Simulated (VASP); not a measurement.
# InAs (P1) in VASP: single point with r2SCAN

Aim: the single point of InAs with r2SCAN.

Everything below comes from runs of VASP 6.6.1. Logs are shortened: lines on timing, memory, paths and dates and some standing lists are left out, and cuts for length are marked.

## 1. The cell of the first run

The typed cell holds 16 atoms: a = 8.640 Å, b = 8.640 Å, c = 8.640 Å, α = 60.00°, β = 60.00°, γ = 60.00°.

## 2. Single point, r2SCAN

POSCAR

```
InAs
1.0
    0.0000000000      6.1091809311      6.1091809311
    6.1091809311      0.0000000000      6.1091809311
    6.1091809311      6.1091809311      0.0000000000
In As
8 8
Direct
   -0.0024418167     -0.0070409602      0.0058568408
    0.0008839974      0.0042985304      0.4967864816
    0.0048292071      0.4929466870      0.0011105417
   -0.0057290004      0.5066629283      0.4977897257
    0.4992859165     -0.0005729082     -0.0011522003
    0.5018326572      0.0039012595      0.4911227109
    0.4971733583      0.4986914014      0.0007899586
    0.5040768206      0.4988574630      0.5029958246
    0.1249559489      0.1196116973      0.1333328492
    0.1291635505      0.1287029323      0.6228426597
    0.1345790065      0.6155906238      0.1287166821
    0.1236440709      0.6216568216      0.6243861563
    0.6220382966      0.1280296833      0.1194303309
    0.6238555615      0.1329085698      0.6241382508
    0.6172071252      0.6275353510      0.1285777928
    0.6246925804      0.6294212012      0.6257783233
```

INCAR.step1

```
PREC = Accurate
ENCUT = 520
ISMEAR = -1
SIGMA = 0.052
LREAL = Auto
LASPH = T
NELM = 60
NBANDS = 86
GGA = PE
ALGO = Normal
EDIFF = 1E-4
LWAVE = T
LCHARG = F
```

INCAR.step2

```
PREC = Accurate
ENCUT = 520
EDIFF = 1E-6
ISMEAR = -1
SIGMA = 0.052
LREAL = Auto
LASPH = T
NELM = 60
ALGO = Normal
ISIF = 2
LWAVE = F
LCHARG = F
METAGGA = R2SCAN
LMIXTAU = T
NBANDS = 86
ISTART = 1
```

KPOINTS

```
Automatic mesh
0
Gamma
  2 2 2
```

Potentials or basis: VASP PAW PBE potentials, release 64 (In_d, As).

On the command line:

```sh
$ cat potpaw_PBE.64/In_d/POTCAR potpaw_PBE.64/As/POTCAR > POTCAR
$ cp INCAR.step1 INCAR
$ mpirun -np 1 vasp_std > vasp.out
$ cp INCAR.step2 INCAR
$ mpirun -np 1 vasp_std > vasp.out
```

OUTCAR:

```text
PREC = Accurate
   ENCUT = 520
   EDIFF = 1E-6
   ISMEAR = -1
   LREAL = Auto
   LASPH = T
   NELM = 60
   ISIF = 2
   METAGGA = R2SCAN
   ISTART = 1

 ion  position               nearest neighbor table
   1  0.998  0.993  0.006-  13 2.65  11 2.66   9 2.69  10 2.70
   2  0.001  0.004  0.497-   9 2.56  14 2.66  10 2.67  12 2.70
   3  0.005  0.493  0.001-   9 2.63  12 2.66  11 2.68  15 2.73
   4  0.994  0.507  0.498-  11 2.61  16 2.61  12 2.62  10 2.67
   5  0.499  0.999  0.999-  15 2.62  13 2.62   9 2.64  14 2.64
   6  0.502  0.004  0.491-  13 2.62  10 2.63  16 2.64  14 2.71
[... 8 lines left out ...]
  15  0.617  0.628  0.129-   5 2.62   8 2.64   7 2.66   3 2.73
  16  0.625  0.629  0.626-   4 2.61   8 2.64   6 2.64   7 2.65

  LATTYP: Found a face centered cubic cell.
 ALAT       =    12.2183618622

  Lattice vectors:

 A1 = (   0.0000000000,   6.1091809311,   6.1091809311)
 A2 = (   6.1091809311,   0.0000000000,   6.1091809311)
 A3 = (   6.1091809311,   6.1091809311,   0.0000000000)

Analysis of symmetry for initial positions (statically):
=====================================================================
 Subroutine PRICEL returns:
 Original cell was already a primitive cell.

 Routine SETGRP: Setting up the symmetry group for a
 face centered cubic supercell.

 Subroutine GETGRP returns: Found  1 space group operations
 (whereof  1 operations were pure point group operations)
 out of a pool of 48 trial point group operations.

The static configuration has the point symmetry C_1 .

Analysis of symmetry for dynamics (positions and initial velocities):
=====================================================================
 Subroutine PRICEL returns:
 Original cell was already a primitive cell.

 Routine SETGRP: Setting up the symmetry group for a
 face centered cubic supercell.

 Subroutine GETGRP returns: Found  1 space group operations
 (whereof  1 operations were pure point group operations)
 out of a pool of 48 trial point group operations.

The dynamic configuration has the point symmetry C_1 .

 Subroutine INISYM returns: Found  1 space group operations
 (whereof  1 operations are pure point group operations),
 and found     1 'primitive' translations

----------------------------------------------------------------------------------------

                                     Primitive cell

  volume of cell :     456.0148

  direct lattice vectors                    reciprocal lattice vectors
     0.000000000  6.109180931  6.109180931    -0.081844032  0.081844032  0.081844032
     6.109180931  0.000000000  6.109180931     0.081844032 -0.081844032  0.081844032
     6.109180931  6.109180931  0.000000000     0.081844032  0.081844032 -0.081844032

  length of vectors
     8.639686528  8.639686528  8.639686528     0.141758022  0.141758022  0.141758022

  position of ions in fractional coordinates (direct lattice)
     0.997558183  0.992959040  0.005856841
     0.000883997  0.004298530  0.496786482
     0.004829207  0.492946687  0.001110542
     0.994271000  0.506662928  0.497789726
     0.499285916  0.999427092  0.998847800
     0.501832657  0.003901259  0.491122711
[... 8 lines left out ...]
     0.617207125  0.627535351  0.128577793
     0.624692580  0.629421201  0.625778323

  ion indices of the primitive-cell ions
   primitive index   ion index
                 1           1
                 2           2
                 3           3
                 4           4
                 5           5
                 6           6
[... 8 lines left out ...]
                15          15
                16          16

----------------------------------------------------------------------------------------

 KPOINTS: Automatic mesh

Automatic generation of k-mesh.
 Grid dimensions read from file:
 generate k-points for:    2    2    2

 Generating k-lattice:

  Cartesian coordinates                     Fractional coordinates (reciprocal lattice)
    -0.040922016  0.040922016  0.040922016     0.500000000  0.000000000  0.000000000
     0.040922016 -0.040922016  0.040922016     0.000000000  0.500000000  0.000000000
     0.040922016  0.040922016 -0.040922016     0.000000000  0.000000000  0.500000000

  Length of vectors
     0.070879011  0.070879011  0.070879011

  Shift w.r.t. Gamma in fractional coordinates (k-lattice)
     0.000000000  0.000000000  0.000000000

 Subroutine IBZKPT returns following result:
 ===========================================

 Found      8 irreducible k-points:

 Following reciprocal coordinates:
            Coordinates               Weight
  0.000000  0.000000  0.000000      1.000000
  0.500000  0.000000  0.000000      1.000000
  0.000000  0.500000  0.000000      1.000000
  0.000000  0.000000  0.500000      1.000000
  0.500000  0.500000  0.500000      1.000000
  0.500000  0.500000  0.000000      1.000000
  0.000000  0.500000  0.500000      1.000000
  0.500000  0.000000  0.500000      1.000000
   k-points           NKPTS =      8   k-points in BZ     NKDIM =      8   number of bands    NBANDS=     86
   number of dos      NEDOS =    301   number of ions     NIONS =     16
   total plane-waves  NPLWV = 262144
   dimension x,y,z NGX =    64 NGY =   64 NGZ =   64
   dimension x,y,z NGXF=   128 NGYF=  128 NGZF=  128
   ions per type =               8   8
   NGX,Y,Z   is equivalent  to a cutoff of  12.31, 12.31, 12.31 a.u.
   NGXF,Y,Z  is equivalent  to a cutoff of  24.63, 24.63, 24.63 a.u.
 SYSTEM =  unknown system
   PREC   = accura    normal or accurate (medium, high low for compatibility)
   ISTART =      1    job   : 0-new  1-cont  2-samecut
   ICHARG =      0    charge: 1-file 2-atom 10-const
   ISPIN  =      1    spin polarized calculation?
   LNONCOLLINEAR =      F non collinear calculations
   LSORBIT =      F    spin-orbit coupling
   LASPH  =      T    aspherical Exc in radial PAW
   ENCUT  =  520.0 eV  38.22 Ry    6.18 a.u.  16.06 16.06 16.06*2*pi/ulx,y,z
   NELM   =     60;   NELMIN=  2; NELMDL=  0     # of ELM steps
   EDIFF  = 0.1E-05   stopping-criterion for ELM
   LREAL  =      T    real-space projection
   EDIFFG = 0.1E-04   stopping-criterion for IOM
   NSW    =      0    number of steps for IOM
   IBRION =     -1    ionic relax: 0-MD 1-quasi-New 2-CG
   NFREE  =      0    steps in history (QN), initial steepest desc. (CG)
   ISIF   =      2    stress and relaxation
   ISYM   =      2    0-nonsym 1-usesym 2-fastsym
   POTIM  = 0.5000    time-step for ionic-motion
   TEBEG  =    0.0;   TEEND  =   0.0 temperature during run
   PSTRESS=    0.0 pullay stress
   NELECT =     144.0000    total number of electrons
   NUPDOWN=      -1.0000    fix difference up-down
   EMIN   =  10.00;   EMAX   =-10.00  energy-range for DOS
   EFERMI =   0.00;   METHOD = LEGACY
   ISMEAR =    -1;   SIGMA  =   0.05  broadening in eV -4-tet -1-fermi 0-gaus
   EFERMI_NEDOS =   21; number of points for ismear=-14 and -15
   IALGO  =     38    algorithm
   IMIX   =      4    mixing-type and parameters
     AMIX     =   0.40;   BMIX     =  1.00
     AMIX_MAG =   1.60;   BMIX_MAG =  1.00
  volume/ion in A,a.u.               =      28.50       192.33
  Fermi-wavevector in a.u.,A,eV,Ry     =   1.114815  2.106694 16.909480  1.242812
  Thomas-Fermi vector in A             =   2.251413
   LORBIT       =      0    0 simple, 1 ext, 2 COOP (PROOUT), +10 PAW based schemes
   METAGGA = R2SCAN    functional components
   LHFCALC =     F    Hartree Fock is set to
   AEXX    =    0.0000 exact exchange contribution
   IVDW    =     0    specifies the selected vdW correction
   LEPSILON=     F    determine dielectric tensor
   LRPA    =     F    only Hartree local field effects (RPA)
 non-spin polarized calculation
  energy-cutoff  :      520.00
  volume of cell :      456.01
 maximum number of plane-waves:     12339
   NGX = 33   NGY = 33   NGZ = 33

 number of electron     144.0000003 magnetization

 Free energy of the ion-electron system (eV)
  ---------------------------------------------------
  ext. energy  EPLUGINS =         0.00000000
  ---------------------------------------------------
  free energy    TOTEN  =      -303.32885991 eV

  energy without entropy =     -303.30135037  energy(sigma->0) =     -303.31510514

 E-fermi :   4.0860     XC(G=0):  -9.5021

 val. band max:        4.0663885309   @ k =   0.0000   0.0000   0.0000
 cond. band min:       5.1775541332   @ k =   0.0000   0.0000   0.0000
 fundamental gap:      1.1111656023
 Fermi energy:         4.0860040097

 k-point     1 :       0.0000    0.0000    0.0000
  band No.  band energies     occupation
      1     -11.0551      2.00000
      2     -11.0397      2.00000
      3     -11.0147      2.00000
      4     -10.9711      2.00000
      5     -10.9617      2.00000
      6     -10.9423      2.00000
[... 76 lines left out ...]
     83       6.4348      0.00000
     84       8.2071      0.00000

 k-point     2 :       0.5000    0.0000    0.0000
  band No.  band energies     occupation
      1     -11.0366      2.00000
      2     -11.0218      2.00000
      3     -10.9994      2.00000
      4     -10.9770      2.00000
      5     -10.9616      2.00000
      6     -10.9433      2.00000
[... 76 lines left out ...]
     83       8.4317      0.00000
     84       8.5622      0.00000

 k-point     3 :       0.0000    0.5000    0.0000
  band No.  band energies     occupation
      1     -11.0411      2.00000
      2     -11.0177      2.00000
      3     -10.9977      2.00000
      4     -10.9761      2.00000
      5     -10.9559      2.00000
      6     -10.9526      2.00000
[... 76 lines left out ...]
     83       8.4453      0.00000
     84       8.5288      0.00000

 k-point     4 :       0.0000    0.0000    0.5000
  band No.  band energies     occupation
      1     -11.0425      2.00000
      2     -11.0161      2.00000
      3     -10.9983      2.00000
      4     -10.9781      2.00000
      5     -10.9577      2.00000
      6     -10.9435      2.00000
[... 76 lines left out ...]
     83       8.4501      0.00000
     84       8.5247      0.00000

 k-point     5 :       0.5000    0.5000    0.5000
  band No.  band energies     occupation
      1     -11.0441      2.00000
      2     -11.0226      2.00000
      3     -10.9902      2.00000
      4     -10.9774      2.00000
      5     -10.9587      2.00000
      6     -10.9445      2.00000
[... 76 lines left out ...]
     83       8.4741      0.00000
     84       8.5085      0.00000

 k-point     6 :       0.5000    0.5000    0.0000
  band No.  band energies     occupation
      1     -11.0412      2.00000
      2     -11.0055      2.00000
      3     -10.9961      2.00000
      4     -10.9645      2.00000
      5     -10.9471      2.00000
      6     -10.9401      2.00000
[... 76 lines left out ...]
     83       8.5413      0.00000
     84       8.5896      0.00000

 k-point     7 :       0.0000    0.5000    0.5000
  band No.  band energies     occupation
      1     -11.0350      2.00000
      2     -11.0208      2.00000
      3     -10.9869      2.00000
      4     -10.9598      2.00000
      5     -10.9507      2.00000
      6     -10.9407      2.00000
[... 76 lines left out ...]
     83       8.5336      0.00000
     84       8.6001      0.00000

 k-point     8 :       0.5000    0.0000    0.5000
  band No.  band energies     occupation
      1     -11.0379      2.00000
      2     -11.0172      2.00000
      3     -10.9914      2.00000
      4     -10.9673      2.00000
      5     -10.9475      2.00000
      6     -10.9366      2.00000
[... 76 lines left out ...]
     83       8.5800      0.00000
     84       8.5836      0.00000
 [bands above 84 left out]

------------------------ aborting loop because EDIFF is reached ----------------------------------------

  FORCE on cell =-STRESS in cart. coord.  units (eV):
  Direction    XX          YY          ZZ          XY          YZ          ZX
  --------------------------------------------------------------------------------------
  -------------------------------------------------------------------------------------
  Total        1.4794007      1.3153768      1.4115502     -0.2811828     -0.7159567     -0.6648848
  in kB        5.1977747      4.6214876      4.9593865     -0.9879166     -2.5154655     -2.3360280
  external PRESSURE =       4.9262163 kB  Pullay stress =       0.0000000 kB

 VOLUME and BASIS-vectors are now :
 -----------------------------------------------------------------------------
  energy-cutoff  :      520.00
  volume of cell :      456.01
      direct lattice vectors                 reciprocal lattice vectors
     0.000000000  6.109180931  6.109180931    -0.081844032  0.081844032  0.081844032
     6.109180931  0.000000000  6.109180931     0.081844032 -0.081844032  0.081844032
     6.109180931  6.109180931  0.000000000     0.081844032  0.081844032 -0.081844032

 POSITION                                       TOTAL-FORCE (eV/Angst)
 -----------------------------------------------------------------------------------
      6.10195      6.13004     12.16043        -0.136989     -0.041525      0.340589
      3.06122      3.04036      0.03166         0.295393      0.535431     -0.360779
      3.01829      0.03629      3.04100         0.276571     -0.325672     -0.065386
      6.13638      9.11527      9.16948        -0.163234      0.397250     -0.145959
     12.20782      9.15237      9.15591        -0.070849     -0.088623     -0.041873
      3.02419      6.06614      3.08962         0.321180      0.205232      0.081950
[... 8 lines left out ...]
      4.61923      4.55613      7.60436        -0.392403      0.354290      0.238345
      7.66824      7.63935      7.66161         0.071770     -0.142450     -0.083525
 -----------------------------------------------------------------------------------
    total drift:                                0.030829      0.001162      0.008566

  FREE ENERGIE OF THE ION-ELECTRON SYSTEM (eV)
  ---------------------------------------------------
  free  energy   TOTEN  =      -303.3288599075 eV

  energy  without entropy=     -303.3013503712  energy(sigma->0) =     -303.31510514
```

It took 50 min on 1 thread of AMD EPYC 7R13, shared host; peak memory 0.71 GiB.

What came out:

| Property | Result |
| --- | --- |
| Free energy | -303.3289 eV |
| Pressure | 0.5 GPa |
| Largest force | 0.876 eV/Å |

Forces in eV/Å, atoms in the order of the input:
```
In  -0.137 -0.042  0.341
In   0.295  0.535 -0.361
In   0.277 -0.326 -0.065
In  -0.163  0.397 -0.146
In  -0.071 -0.089 -0.042
In   0.321  0.205  0.082
In  -0.092  0.301  0.491
In   0.258 -0.443  0.022
As  -0.419 -0.496  0.124
As   0.157 -0.023 -0.359
As   0.216 -0.800 -0.283
As   0.317  0.170  0.324
As  -0.143  0.272  0.070
As  -0.494  0.125 -0.353
As  -0.392  0.354  0.238
As   0.072 -0.142 -0.084
```

Caveat: the k points lie up to 0.45 Å⁻¹ apart; the PAW data sets were made with another functional, which shifts forces and pressure a little; spin-orbit coupling is left out, which moves the levels of the heavy elements.
